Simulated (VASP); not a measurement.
# SnGeN in VASP: notebook

The runs below take SnGeN through single point, with PBE+D3(BJ).

Everything below comes from runs of VASP 6.6.1. Logs are shortened: lines on timing, memory, paths and dates and some standing lists are left out, and cuts for length are marked.

### Step 1. The cell of the first run

The cell holds a slab with vacuum, 3 atoms: a = 4.338 Å, b = 4.338 Å, c = 16.277 Å, α = 90.00°, β = 90.00°, γ = 120.00°.

### Step 2. Single point, PBE+D3(BJ), collinear spin, ferromagnetic start

The input, INCAR:

```
PREC = Accurate
ENCUT = 520
EDIFF = 1E-6
ISMEAR = 0
SIGMA = 0.05
LREAL = F
LASPH = T
NELM = 200
ALGO = Normal
ISIF = 2
LWAVE = F
LCHARG = F
ISPIN = 2
MAGMOM = 0 0 3
LORBIT = 11
LDIPOL = T
IDIPOL = 3
DIPOL = 0.5 0.5 0.299
GGA = PE
IVDW = 12
NBANDS = 28
GGA_COMPAT = F
NELMDL = -8
```

The input, KPOINTS:

```
regular mesh
0
Gamma
  6 6 1
```

The input, POSCAR:

```
SnGeN
1.0
    4.3384064002      0.0000000000      0.0000000000
   -2.1692032001      3.7571701546      0.0000000000
    0.0000000000      0.0000000000     16.2770937328
Ge Sn N
1 1 1
Direct
    0.3333333334      0.6666666667      0.2934856683
    0.6666666666      0.3333333333      0.2457441154
    0.7777777778      1.5555555556      0.3588663835
```

Potentials or basis: VASP PAW PBE potentials, release 64 (Ge_d, Sn_d, N).

The run is started by

```console
$ cat potpaw_PBE.64/Ge_d/POTCAR potpaw_PBE.64/Sn_d/POTCAR potpaw_PBE.64/N/POTCAR > POTCAR
$ mpirun -np 1 vasp_std > vasp.out
```

OUTCAR:

```text
PREC = Accurate
   ENCUT = 520
   EDIFF = 1E-6
   ISMEAR = 0
   LREAL = F
   LASPH = T
   NELM = 200
   ISIF = 2
   ISPIN = 2
   LORBIT = 11
   GGA = PE
   IVDW = 12
   NELMDL = -8
 IVDW          = 12

 ion  position               nearest neighbor table
   1  0.333  0.667  0.293-   2 2.62   2 2.62   2 2.62
   2  0.667  0.333  0.246-   3 2.02   1 2.62   1 2.62   1 2.62
   3  0.778  0.556  0.359-   2 2.02

  LATTYP: Found a hexagonal cell.
 ALAT       =     4.3384064002
 C/A-ratio  =     3.7518600683

  Lattice vectors:

 A1 = (   4.3384064002,   0.0000000000,   0.0000000000)
 A2 = (  -2.1692032001,   3.7571701546,   0.0000000000)
 A3 = (   0.0000000000,   0.0000000000,  16.2770937328)

Analysis of symmetry for initial positions (statically):
=====================================================================
 Subroutine PRICEL returns:
 Original cell was already a primitive cell.

 Routine SETGRP: Setting up the symmetry group for a
 hexagonal supercell.

 Subroutine GETGRP returns: Found  2 space group operations
 (whereof  2 operations were pure point group operations)
 out of a pool of 24 trial point group operations.

The static configuration has the point symmetry C_1h.

Analysis of symmetry for dynamics (positions and initial velocities):
=====================================================================
 Subroutine PRICEL returns:
 Original cell was already a primitive cell.

 Routine SETGRP: Setting up the symmetry group for a
 hexagonal supercell.

 Subroutine GETGRP returns: Found  2 space group operations
 (whereof  2 operations were pure point group operations)
 out of a pool of 24 trial point group operations.

The dynamic configuration has the point symmetry C_1h.

Analysis of structural, dynamic, and magnetic symmetry:
=====================================================================
 Subroutine PRICEL returns:
 Original cell was already a primitive cell.

 Routine SETGRP: Setting up the symmetry group for a
 hexagonal supercell.

 Subroutine GETGRP returns: Found  2 space group operations
 (whereof  2 operations were pure point group operations)
 out of a pool of 24 trial point group operations.

The overall configuration has the point symmetry C_1h.

 Subroutine INISYM returns: Found  2 space group operations
 (whereof  2 operations are pure point group operations),
 and found     1 'primitive' translations

----------------------------------------------------------------------------------------

                                     Primitive cell

  volume of cell :     265.3188

  direct lattice vectors                    reciprocal lattice vectors
     4.338406400  0.000000000  0.000000000     0.230499383  0.133078881  0.000000000
    -2.169203200  3.757170155  0.000000000     0.000000000  0.266157762  0.000000000
     0.000000000  0.000000000 16.277093733     0.000000000  0.000000000  0.061436029

  length of vectors
     4.338406400  4.338406400 16.277093733     0.266157762  0.266157762  0.061436029

  position of ions in fractional coordinates (direct lattice)
     0.333333333  0.666666667  0.293485668
     0.666666667  0.333333333  0.245744115
     0.777777778  0.555555556  0.358866384

  ion indices of the primitive-cell ions
   primitive index   ion index
                 1           1
                 2           2
                 3           3

----------------------------------------------------------------------------------------

 KPOINTS: regular mesh

Automatic generation of k-mesh.
 Grid dimensions read from file:
 generate k-points for:    6    6    1

 Generating k-lattice:

  Cartesian coordinates                     Fractional coordinates (reciprocal lattice)
     0.038416564  0.022179814  0.000000000     0.166666667  0.000000000  0.000000000
     0.000000000  0.044359627  0.000000000     0.000000000  0.166666667  0.000000000
     0.000000000  0.000000000  0.061436029     0.000000000  0.000000000  1.000000000

  Length of vectors
     0.044359627  0.044359627  0.061436029

  Shift w.r.t. Gamma in fractional coordinates (k-lattice)
     0.000000000  0.000000000  0.000000000

 Subroutine IBZKPT returns following result:
 ===========================================

 Found     13 irreducible k-points:

 Following reciprocal coordinates:
            Coordinates               Weight
  0.000000  0.000000  0.000000      1.000000
  0.166667  0.000000  0.000000      4.000000
  0.000000  0.166667  0.000000      2.000000
  0.333333  0.000000  0.000000      4.000000
  0.000000  0.333333  0.000000      2.000000
  0.500000  0.000000  0.000000      2.000000
  0.000000  0.500000  0.000000      1.000000
  0.166667  0.166667  0.000000      4.000000
 -0.333333  0.166667  0.000000      2.000000
  0.333333  0.166667  0.000000      4.000000
 -0.166667  0.500000  0.000000      4.000000
  0.500000  0.333333  0.000000      4.000000
  0.333333  0.333333  0.000000      2.000000
   k-points           NKPTS =     13   k-points in BZ     NKDIM =     13   number of bands    NBANDS=     28
   number of dos      NEDOS =    301   number of ions     NIONS =      3
   total plane-waves  NPLWV = 129024
   dimension x,y,z NGX =    32 NGY =   32 NGZ =  126
   dimension x,y,z NGXF=    64 NGYF=   64 NGZF=  252
   ions per type =               1   1   1
   NGX,Y,Z   is equivalent  to a cutoff of  12.26, 12.26, 12.87 a.u.
   NGXF,Y,Z  is equivalent  to a cutoff of  24.52, 24.52, 25.74 a.u.
 SYSTEM =  unknown system
   PREC   = accura    normal or accurate (medium, high low for compatibility)
   ISTART =      0    job   : 0-new  1-cont  2-samecut
   ICHARG =      2    charge: 1-file 2-atom 10-const
   ISPIN  =      2    spin polarized calculation?
   LNONCOLLINEAR =      F non collinear calculations
   LSORBIT =      F    spin-orbit coupling
   LASPH  =      T    aspherical Exc in radial PAW
   ENCUT  =  520.0 eV  38.22 Ry    6.18 a.u.   8.07  8.07 30.26*2*pi/ulx,y,z
   NELM   =    200;   NELMIN=  2; NELMDL= -8     # of ELM steps
   EDIFF  = 0.1E-05   stopping-criterion for ELM
   LREAL  =      F    real-space projection
   EDIFFG = 0.1E-04   stopping-criterion for IOM
   NSW    =      0    number of steps for IOM
   IBRION =     -1    ionic relax: 0-MD 1-quasi-New 2-CG
   NFREE  =      0    steps in history (QN), initial steepest desc. (CG)
   ISIF   =      2    stress and relaxation
   ISYM   =      2    0-nonsym 1-usesym 2-fastsym
   POTIM  = 0.5000    time-step for ionic-motion
   TEBEG  =    0.0;   TEEND  =   0.0 temperature during run
   PSTRESS=    0.0 pullay stress
   NELECT =      33.0000    total number of electrons
   NUPDOWN=      -1.0000    fix difference up-down
   EMIN   =  10.00;   EMAX   =-10.00  energy-range for DOS
   EFERMI =   0.00;   METHOD = LEGACY
   ISMEAR =     0;   SIGMA  =   0.05  broadening in eV -4-tet -1-fermi 0-gaus
   EFERMI_NEDOS =   21; number of points for ismear=-14 and -15
   IALGO  =     38    algorithm
   IMIX   =      4    mixing-type and parameters
     AMIX     =   0.40;   BMIX     =  1.00
     AMIX_MAG =   1.60;   BMIX_MAG =  1.00
  volume/ion in A,a.u.               =      88.44       596.82
  Fermi-wavevector in a.u.,A,eV,Ry     =   0.817191  1.544267  9.085982  0.667801
  Thomas-Fermi vector in A             =   1.927594
   LORBIT       =     11    0 simple, 1 ext, 2 COOP (PROOUT), +10 PAW based schemes
   GGA     = PE    functional components
   LHFCALC =     F    Hartree Fock is set to
   AEXX    =    0.0000 exact exchange contribution
   IVDW    =    12    specifies the selected vdW correction
   LEPSILON=     F    determine dielectric tensor
   LRPA    =     F    only Hartree local field effects (RPA)
 spin polarized calculation
 Gauss-broadening in eV      SIGMA  =   0.05
  energy-cutoff  :      520.00
  volume of cell :      265.32
 maximum number of plane-waves:      7190
   NGX = 17   NGY = 17   NGZ = 61

 number of electron      33.0000015 magnetization       0.6551485

 dipolmoment           0.000000      0.000000      0.192732 electrons x Angstroem

 Free energy of the ion-electron system (eV)
  ---------------------------------------------------
  ext. energy  EPLUGINS =         0.00000000
  ---------------------------------------------------
  free energy    TOTEN  =       -12.17750761 eV

  energy without entropy =      -12.17434280  energy(sigma->0) =      -12.17592521

 E-fermi :  -3.3621     XC(G=0):  -3.1000

 val. band max:       -3.3955686665   @ k =   0.0000   0.1667   0.0000
 cond. band min:      -3.3385770432   @ k =   0.5000   0.0000   0.0000
 fundamental gap:      0.0569916233
 Fermi energy:        -3.3621001149

 spin component 1

 k-point     1 :       0.0000    0.0000    0.0000
  band No.  band energies     occupation
      1     -27.8784      1.00000
      2     -27.8616      1.00000
      3     -27.8406      1.00000
      4     -27.8325      1.00000
      5     -27.8064      1.00000
      6     -24.2477      1.00000
[... 20 lines left out ...]
     27       5.3211      0.00000
[... 349 lines left out ...]
      5     -27.8041      1.00000
      6     -24.2497      1.00000
[... 20 lines left out ...]
     27       5.5149      0.00000
     28       5.9928      0.00000
 Fermi energy:        -3.3621001149

 spin component 2

 k-point     1 :       0.0000    0.0000    0.0000
  band No.  band energies     occupation
      1     -27.8713      1.00000
      2     -27.8550      1.00000
      3     -27.8298      1.00000
      4     -27.8137      1.00000
      5     -27.7904      1.00000
      6     -24.2320      1.00000
[... 20 lines left out ...]
     27       5.3734      0.00000
[... 350 lines left out ...]
      6     -24.2364      1.00000
[... 20 lines left out ...]
     27       5.5682      0.00000
     28       6.0903      0.00000

------------------------ aborting loop because EDIFF is reached ----------------------------------------

 vacuum level on the upper side and lower side of the slab       (xc-potential included)         1.037        -1.035

 Edisp (eV)   -0.37398

 E8    (eV) :    -0.1713

  FORCE on cell =-STRESS in cart. coord.  units (eV):
  Direction    XX          YY          ZZ          XY          YZ          ZX
  --------------------------------------------------------------------------------------
  -------------------------------------------------------------------------------------
  Total      -1.49952     3.81535     1.50130     0.00000     2.24839     0.00000
  in kB      -9.05514    23.03971     9.06590     0.00000    13.57734     0.00000
  external pressure =        7.68 kB  Pullay stress =        0.00 kB

 VOLUME and BASIS-vectors are now :
 -----------------------------------------------------------------------------
  energy-cutoff  :      520.00
  volume of cell :      265.32
      direct lattice vectors                 reciprocal lattice vectors
     4.338406400  0.000000000  0.000000000     0.230499383  0.133078881  0.000000000
    -2.169203200  3.757170155  0.000000000     0.000000000  0.266157762  0.000000000
     0.000000000  0.000000000 16.277093733     0.000000000  0.000000000  0.061436029

 POSITION                                       TOTAL-FORCE (eV/Angst)
 -----------------------------------------------------------------------------------
      0.00000      2.50478      4.77709         0.000000      0.116636      1.884530
      2.16920      1.25239      4.00000        -0.000000     -1.288510     -1.918015
      2.16920      2.08732      5.84130        -0.000000      1.171874      0.033485
 -----------------------------------------------------------------------------------
    total drift:                                0.000001      0.000010      0.000017

  FREE ENERGIE OF THE ION-ELECTRON SYSTEM (eV)
  ---------------------------------------------------
  free  energy   TOTEN  =       -12.5514898349 eV

  energy  without entropy=      -12.5483250255  energy(sigma->0) =      -12.54990743

 vacuum level on the upper side and lower side of the slab         3.540         1.400

 total charge

# of ion       s       p       d       tot
------------------------------------------
    1        1.242   0.950  10.017  12.209
    2        1.215   1.192  10.056  12.463
    3        1.339   2.117   0.000   3.456
--------------------------------------------------
tot          3.796   4.259  20.074  28.128

 magnetization (x)

# of ion       s       p       d       tot
------------------------------------------
    1        0.012   0.039   0.002   0.053
    2        0.007   0.026   0.007   0.039
    3        0.009   0.324   0.000   0.334
--------------------------------------------------
tot          0.027   0.389   0.009   0.425
```

It took 8.3 min on 1 thread of Oxide Virtual Turin-like, shared host; peak memory 0.52 GiB.

Results:

| Item | Value |
| --- | --- |
| Free energy | -12.5515 eV |
| Largest force | 2.311 eV/Å |
| Net moment | 0.66 μB per cell |
| Site moments | Ge +0.05; Sn +0.04; N +0.33 μB |
| Valence electrons inside the program's atomic spheres | Ge 12.21; Sn 12.46; N 3.46 |
| Dispersion energy per atom | -0.125 eV |

Forces on the atoms (eV/Å):
```
Ge   0.000  0.117  1.885
Sn   0.000 -1.289 -1.918
N    0.000  1.172  0.033
```

Caveat: a moment this small can come from the mesh or the smearing; spin-orbit coupling is left out, which moves the levels of the heavy elements.

### Step 3. Single point, PBE+D3(BJ), collinear spin, ferromagnetic start

The input, INCAR:

```
SYSTEM = SnGeN
  PREC = Accurate
  ENCUT = 520
  EDIFF = 1E-6
  ISMEAR = 0
  SIGMA = 0.05
  LREAL = .False.
  LASPH = .True.
  NELM = 200
  ALGO = Normal
  ISIF = 2
  LWAVE = .False.
  LCHARG = .False.
  ISPIN = 2
  MAGMOM = 0 0 3
  LORBIT = 11
  LDIPOL = .True.
  IDIPOL = 3
  DIPOL = 0.5 0.5 0.286
  GGA = PE
  IVDW = 12
  NBANDS = 28
  GGA_COMPAT = .False.
  NELMDL = -8
```

The input, KPOINTS:

```
Automatic mesh
0
Gamma
  6 6 1
  0 0 0
```

The input, POSCAR:

```
SnGeN
1.0
    4.3384064002      0.0000000000      0.0000000000
   -2.1692032001      3.7571701546      0.0000000000
    0.0000000000      0.0000000000     16.2770937328
Ge Sn N
1 1 1
Direct
    0.3333333333      0.6666666666      0.2934856683
    0.6666666667      0.3333333333      0.2457441154
    1.2222222222      1.1111111111      0.3187366935
```

Potentials or basis: VASP PAW PBE potentials, release 64 (Ge_d, Sn_d, N).

The run is started by

```console
$ cat potpaw_PBE.64/Ge_d/POTCAR potpaw_PBE.64/Sn_d/POTCAR potpaw_PBE.64/N/POTCAR > POTCAR
$ mpirun -np 1 vasp_std > vasp.out
```

It took 9.4 min on 1 thread of Oxide Virtual Turin-like, shared host; peak memory 0.51 GiB.

The run converged. Its results:

```
Free energy                                           : -13.2122 eV
Largest force                                         : 1.784 eV/Å
Net moment                                            : 0.00 μB per cell
Valence electrons inside the program's atomic spheres : Ge 12.25; Sn 12.40; N 3.51
Dispersion energy per atom                            : -0.125 eV
```

Forces on the atoms (eV/Å):
```
Ge  -0.950 -0.549  1.407
Sn   0.894  0.516 -1.420
N    0.056  0.032  0.014
```

Levels at points of the mesh, in eV from the Fermi level:
Spin up:
```tsv
k point	band 13	band 14	band 15	band 16	band 17	band 18	band 19	band 20
(0.00, 0.00, 0.00)	-4.29	-4.04	-2.65	-1.06	0.05	1.22	1.31	2.62
(0.50, 0.00, 0.00)	-6.64	-4.97	-2.88	-1.60	1.22	1.81	1.96	4.33
(0.00, 0.50, 0.00)	-6.00	-3.14	-2.11	-1.89	0.52	1.52	3.14	3.40
```
Spin down:
```
           k point  band 13  band 14  band 15  band 16  band 17  band 18  band 19  band 20
(0.00, 0.00, 0.00)    -4.29    -4.04    -2.65    -1.06     0.05     1.22     1.31     2.62
(0.50, 0.00, 0.00)    -6.64    -4.97    -2.88    -1.60     1.22     1.81     1.96     4.33
(0.00, 0.50, 0.00)    -6.00    -3.14    -2.11    -1.89     0.52     1.52     3.14     3.40
```

Caveat: spin-orbit coupling is left out, which moves the levels of the heavy elements.

### Step 4. Single point, PBE+D3(BJ), collinear spin, ferromagnetic start

The input, INCAR:

```
PREC     = Accurate       # precision mode
ENCUT    = 520            # plane-wave cutoff, eV
EDIFF    = 1E-6           # SCF threshold, eV
ISMEAR   = 0              # smearing method
SIGMA    = 0.05           # smearing width, eV
LREAL    = False          # projectors in reciprocal space
LASPH    = True           # aspherical terms in the spheres
NELM     = 200            # most SCF steps
ALGO     = Normal         # electronic algorithm
ISIF     = 2              # what is computed and relaxed
LWAVE    = False          # write WAVECAR
LCHARG   = False          # write CHGCAR
ISPIN    = 2              # spin polarisation
MAGMOM   = 0 0 3          # initial moments
LORBIT   = 11             # projections on sites
LDIPOL   = True         
IDIPOL   = 3            
DIPOL    = 0.5 0.5 0.309
GGA      = PE             # functional
IVDW     = 12             # dispersion correction
NBANDS   = 28             # bands
GGA_COMPAT= False        
NELMDL   = -8
```

The input, KPOINTS:

```
regular mesh
0
Gamma
  6 6 1
```

The input, POSCAR:

```
SnGeN
1.0
    4.3384064002      0.0000000000      0.0000000000
   -2.1692032001      3.7571701546      0.0000000000
    0.0000000000      0.0000000000     16.2770937328
Ge Sn N
1 1 1
Direct
    0.3333333333      0.6666666667      0.2934856683
    0.6666666667      0.3333333333      0.2457441154
    0.4444444444      0.8888888889      0.3890259119
```

The run is started by

```console
$ cat potpaw_PBE.64/Ge_d/POTCAR potpaw_PBE.64/Sn_d/POTCAR potpaw_PBE.64/N/POTCAR > POTCAR
$ mpirun -np 1 vasp_std > vasp.out
```

Run time: 9.3 min. Hardware: 1 thread of Oxide Virtual Turin-like, shared host; peak memory 0.52 GiB.

It converged, with:

| Property | Result |
| --- | --- |
| Free energy | -12.9771 eV |
| Largest force | 1.045 eV/Å |
| Band gap on the k mesh | 0.30 eV (least direct gap 0.44 eV) |
| Net moment | 1.00 μB per cell |
| Site moments | Ge -0.01; Sn +0.04; N +0.64 μB |
| Valence electrons inside the program's atomic spheres | Ge 12.56; Sn 12.27; N 3.46 |
| Dispersion energy per atom | -0.131 eV |

Forces on the atoms (eV/Å):
```
Ge   0.000 -0.816  0.264
Sn   0.000 -0.229 -0.231
N    0.000  1.045 -0.032
```

Levels at points of the mesh, in eV from the valence-band top:
Spin up:
| k point | band 14 | band 15 | band 16 | band 17 | band 18 | band 19 | band 20 | band 21 |
| --- | --- | --- | --- | --- | --- | --- | --- | --- |
| (0.00, 0.00, 0.00) | -2.26 | -2.12 | -0.79 | 0.00 | 0.62 | 1.59 | 3.35 | 4.07 |
| (0.50, 0.00, 0.00) | -2.76 | -2.49 | -2.04 | -0.57 | 1.39 | 1.90 | 3.52 | 5.98 |
| (0.00, 0.50, 0.00) | -2.89 | -2.71 | -1.44 | -0.41 | 0.73 | 1.71 | 4.50 | 6.13 |
Spin down:
```
           k point  band 13  band 14  band 15  band 16  band 17  band 18  band 19  band 20
(0.00, 0.00, 0.00)    -3.25    -1.68    -0.98    -0.55     0.74     0.86     2.00     3.40
(0.50, 0.00, 0.00)    -6.74    -2.35    -1.99    -1.09     0.35     1.87     2.18     3.68
(0.00, 0.50, 0.00)    -6.03    -2.38    -2.27    -0.86     1.03     1.14     1.91     4.61
```

Caveat: spin-orbit coupling is left out, which moves the levels of the heavy elements.

### Step 5. The runs side by side

| cell | gap on the mesh (eV) | moment (μB) | largest force (eV/Å) |
| --- | --- | --- | --- |
| a = 4.338, b = 4.338, c = 16.277 Å, angles 90.0, 90.0, 120.0°, 3 atoms, atomic positions A | none | 0.66 | 2.31 |
| a = 4.338, b = 4.338, c = 16.277 Å, angles 90.0, 90.0, 120.0°, 3 atoms, atomic positions B | none | 0.00 | 1.78 |
| a = 4.338, b = 4.338, c = 16.277 Å, angles 90.0, 90.0, 120.0°, 3 atoms, atomic positions C | 0.30 | 1.00 | 1.05 |

Alike in all rows: task single point; level PBE+D3(BJ); potentials or basis VASP PAW PBE potentials, release 64 (Ge_d, Sn_d, N); spin collinear, ferromagnetic start; k mesh 6 × 6 × 1; cutoff (eV) 520; smearing gaussian 0.05 eV.

Caveats: spin-orbit coupling is left out, which moves the levels of the heavy elements; a moment this small can come from the mesh or the smearing (at least some runs).

Absolute energies hang on the potentials; compare differences alone.

The gap in the log of VASP goes by the Fermi energy; the results here count the filled bands.